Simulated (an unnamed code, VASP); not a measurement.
Two plane-wave programs on Sc

```
Sc
1.0
     3.22691    0.00000    0.00000
    -1.61345    2.79458    0.00000
     0.00000    0.00000    5.00943
Sc
2
Cartesian
  0.0000 1.8631 1.2524
  1.6135 0.9315 3.7571
```

Alike in both runs: task single point; functional LDA; k mesh 11 × 11 × 6; occupations methfessel-paxton of order 1, width 0.1 eV; no spin polarisation.

|  | VASP | unnamed code |
| --- | --- | --- |
| version | VASP 6.6.1 | unnamed code |
| potentials or method | VASP PAW LDA potentials, release 64 (Sc_sv), cutoff 500 eV | plane waves (420 eV) with PAW, scalar-relativistic |
| valence electrons in the cell | 22 | 22 |

```tsv
	VASP	unnamed code	unnamed code less VASP
pressure (GPa)	-0.2	-0.3	-0.08
traceless stress, the component that is largest in VASP (GPa)	-0.24	-0.24	+0.008
```

LDA's correlation is that of Perdew and Zunger in VASP and of Perdew and Wang (1992) in the unnamed code.

How long it took:

|  | VASP | unnamed code |
| --- | --- | --- |
| wall time | not given | 0.79 s |
| run on | 1 core | 2 threads |
| processor | Intel Xeon 6975P-C (Granite Rapids) | Arm Neoverse V2 |
| launch command | `mpirun -np 1 vasp_std > vasp.out` | `dft run input.yaml --threads 2 --pin off --max-ram 5120MiB --backend cpu --events-out ev --progress --plain --runs-dir out` |

Each time is that of a single run on a shared host, so it is rough. A run may also have computed things that aren't shown. The unnamed code was a development build. These times show the scale of the cost.
